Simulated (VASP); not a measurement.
A run of VASP 6.6.1 is set up as follows.

INCAR

```
SYSTEM = SnTeSe
PREC     = Accurate       ! precision mode
ENCUT    = 520            ! plane-wave cutoff, eV
EDIFF    = 1E-6           ! SCF threshold, eV
ISMEAR   = -1             ! smearing method
SIGMA    = 0.02           ! smearing width, eV
LREAL    = .False.        ! projectors in reciprocal space
LASPH    = .True.         ! aspherical terms in the spheres
NELM     = 100            ! most SCF steps
ALGO     = Normal         ! electronic algorithm
ISIF     = 2              ! what is computed and relaxed
LWAVE    = .False.        ! write WAVECAR
LCHARG   = .False.        ! write CHGCAR
LDIPOL   = .True.       
IDIPOL   = 3            
DIPOL    = 0.5 0.5 0.297
GGA      = CA             ! functional
NBANDS   = 20             ! bands
```

Contents of KPOINTS:

```
regular mesh
0
Gamma
  6 6 1
  0 0 0
```

Contents of POSCAR:

```
SnTeSe
1.0
    3.8732402149      0.0000000000      0.0000000000
   -1.9366201075      3.3543244211      0.0000000000
    0.0000000000      0.0000000000     30.3372957568
Sn Se Te
1 1 1
Direct
    0.0000000000      0.0000000000      0.3000700772
    0.3333333333      0.6666666667      0.3507911112
    0.6666666667      0.3333333333      0.2391324425
```

Potentials or basis: VASP PAW LDA potentials, release 64 (Sn_d, Se, Te).

Launch:

```sh
$ cat potpaw_LDA.64/Sn_d/POTCAR potpaw_LDA.64/Se/POTCAR potpaw_LDA.64/Te/POTCAR > POTCAR
$ mpirun -np 1 vasp_std > vasp.out
```

Question: Predict the band gap on the k mesh.

Answer: Zero (bands 13 and 14 overlap by 0.41 eV).

Question: Estimate the largest force.

Answer: 0.031 eV/Å.

Forces on the atoms (eV/Å):
```
Sn   0.000  0.000  0.002
Se   0.000  0.000  0.029
Te   0.000  0.000 -0.031
```

Caveat: spin-orbit coupling is left out, which moves the levels of the heavy elements.

The LDA single point behind this (3 atoms in its input) needed 69 s (wall time) on one MPI rank of Intel Xeon 6975P-C (Granite Rapids). The host was shared with other jobs.
